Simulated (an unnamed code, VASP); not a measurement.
## One calculation of B2SbP, two programs

INCAR

```
SYSTEM = B2SbP
ALGO = Normal ; EDIFF = 1E-6
ENCUT = 560 ; GGA = PE
GGA_COMPAT = .FALSE. ; ISIF = 2
ISMEAR = -1 ; LASPH = .TRUE.
LCHARG = .TRUE. ; LELF = .TRUE.
LREAL = .FALSE. ; LVHAR = .TRUE.
LWAVE = .FALSE. ; NBANDS = 21
NELM = 120 ; PREC = Accurate
SIGMA = 0.02
```

Contents of KPOINTS:

```
k-points
0
G
  8 8 8
  0 0 0
```

File POSCAR:

```
B2SbP
1.0
    1.7574499118      1.0416579107      5.6870624058
   -1.7106953982      0.9606767177      5.6870624058
   -0.0467545136     -2.0023346283      5.6870624058
P Sb B
1 1 2
Direct
    0.0011953874      0.0029236672      0.0026236444
    0.5036246189      0.4942766029      0.4994729748
    0.6335713750      0.6333164661      0.6325366285
    0.1116086187      0.1194832638      0.1153667523
```

Input for the unnamed code:

```yaml
crystal:
  lattice:
    - [1.7574499118, 1.0416579107, 5.6870624058]
    - [-1.7106953982, 0.9606767177, 5.6870624058]
    - [-0.0467545136, -2.0023346283, 5.6870624058]
  atoms:
    - { symbol: P, position: [0.0011953874, 0.0029236672, 0.0026236444] }
    - { symbol: Sb, position: [0.5036246189, 0.4942766029, 0.4994729748] }
    - { symbol: B, position: [0.633571375, 0.6333164661, 0.6325366285] }
    - { symbol: B, position: [0.1116086187, 0.1194832638, 0.1153667523] }
kpoints:
  mp_grid: { grid: [8, 8, 8] }
  band_path:
    path:
      - [0.0, 0.0, 0.0]
      - [-0.5, -0.5, -0.5]
      - [-0.5, -0.1873274164, -0.8126725836]
      - [-0.1873274164, 0.1873274164, -0.5]
      - [0.0, 0.0, -0.5]
      - [0.0, 0.3436637082, -0.3436637082]
      - [-0.3436637082, 0.0, -0.6563362918]
      - [-0.5, 0.0, -0.5]
      - [0.25, -0.375, -0.375]
    npoints: 1
hamiltonian:
  xc: pbe
scf:
  occupations: { method: fermi_dirac, width: 0.02 }
  n_extra_bands: 5
output:
  forces: true
  stress: true
  eigenvalues: true
```

Change from the starting cell: shear_xy strain +4.7%.

Alike in both runs: task single point; functional PBE; k mesh 8 × 8 × 8; occupations fermi-dirac, width 0.02 eV; no spin polarisation.

|  | VASP | unnamed code |
| --- | --- | --- |
| version | VASP 6.6.1 | unnamed code |
| potentials or method | VASP PAW PBE potentials, release 64 (P, Sb_d_GW, B) | plane waves, PAW |
| plane-wave cutoff (eV) | 560 | 420 |
| valence electrons in the cell | 26 | 26 |

```csv
,VASP,unnamed code,unnamed code less VASP
pressure (GPa),1.4,1.5,+0.09
"traceless stress, the component that is largest in VASP (GPa)",-5.16,-5.16,+0.001
rms of the force components (eV/Å),0.050,0.048,-0.0017
```

Atom by atom the forces differ by 0.004 eV/Å (rms over components). The functional is the same, so the differences come from potentials, cutoffs and numerics.

Neither program's run includes spin-orbit coupling.
